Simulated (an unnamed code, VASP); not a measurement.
# Two plane-wave programs on PdRu3Pt

Contents of INCAR:

```
PREC = Accurate
ENCUT = 600
EDIFF = 1E-7
ISMEAR = 0
SIGMA = 0.1
LREAL = False
LASPH = True
NELM = 80
ALGO = Normal
ISIF = 3
LWAVE = False
LCHARG = False
GGA = PE
IBRION = 2
NSW = 90
EDIFFG = -0.04
```

The input KPOINTS:

```
Automatic mesh
0
Gamma
  4 4 4
```

POSCAR

```
PdRu3Pt
1.0
    3.8602532100      0.0000000000      0.0000000000
    0.0000000000      3.8602532100      0.0000000000
    0.0000000000      0.0000000000      3.8602532100
Ru Pd Pt
3 1 1
Direct
    0.0000000000      0.5000000000      0.5000000000
    0.5000000000      0.5000000000      0.0000000000
    0.5000000000      0.0000000000      0.5000000000
    0.0000000000      0.0000000000      0.0000000000
    0.5000000000      0.5000000000      0.5000000000
```

Input for the unnamed code:

```yaml
crystal:
  lattice:
    - [3.86025321, 0.0, 0.0]
    - [0.0, 3.86025321, 0.0]
    - [0.0, 0.0, 3.86025321]
  atoms:
    - { symbol: Ru, position: [0.0, 0.5, 0.5] }
    - { symbol: Ru, position: [0.5, 0.5, 0.0] }
    - { symbol: Ru, position: [0.5, 0.0, 0.5] }
    - { symbol: Pd, position: [0.0, 0.0, 0.0] }
    - { symbol: Pt, position: [0.5, 0.5, 0.5] }
basis:
  ecutwfc: 420
kpoints:
  mp_grid: { grid: [4, 4, 4] }
hamiltonian:
  xc: pbe
scf:
  occupations: { method: gaussian, width: 0.1 }
  lower_state_search: "off"
output:
  forces: true
  stress: true
  eigenvalues: true
relax:
  adjacent_minimum: "off"
  f_tol: 0.04
  max_steps: 70
  cell: { stress_tol: 0.4 }
```

Change from the starting cell: species swapped into the Mn3SnN type (Pm-3m, No. 221).

Alike in both runs: task relaxation of cell and atoms; functional PBE; k mesh 4 × 4 × 4; occupations gaussian, width 0.1 eV; no spin polarisation.

|  | VASP | unnamed code |
| --- | --- | --- |
| version | VASP 6.6.1 | unnamed code |
| potentials or method | VASP PAW PBE potentials, release 64 (Ru_pv, Pd, Pt), cutoff 600 eV | scalar-relativistic, plane waves, PAW |
| valence electrons in the cell | 62 | 84 |

|  | VASP | unnamed code | unnamed code less VASP |
| --- | --- | --- | --- |
| gap on the k mesh at the Fermi level, each at its own relaxed structure (eV) | none | none | - |
| relaxed volume (Å³/atom) | 20.44 | 20.56 | +0.119 |
| relaxed cell length with the largest relative difference (Å) | 4.675 | 4.684 | +0.0091 |

A gap of «none» marks a metal or a gap that the smearing closes. VASP's potentials hold 62 valence electrons a cell and the unnamed code's 84, so a difference there can come from the potentials and not from the codes.

The k mesh is coarse, so the values compare programs but aren't converged. Neither program's run includes spin-orbit coupling. Noted on VASP's run: the volume moved by over 15 %.

Cost of the runs:

|  | unnamed code | VASP |
| --- | --- | --- |
| wall time | 56 s | not given |
| run on | 1 thread | 1 core |
| processor | AMD EPYC (Zen 3) | Intel Xeon 6975P-C (Granite Rapids) |
| launch command | `dft run input.yaml --threads 1 --pin off --max-ram 2560MiB --backend cpu --events-out ev --progress --plain --runs-dir out` | `mpirun -np 1 vasp_std > vasp.out` |

Each run was timed once on a shared host, so it is rough. The unnamed code's time covers its whole relaxation, of 11 steps. The unnamed code was a development build.
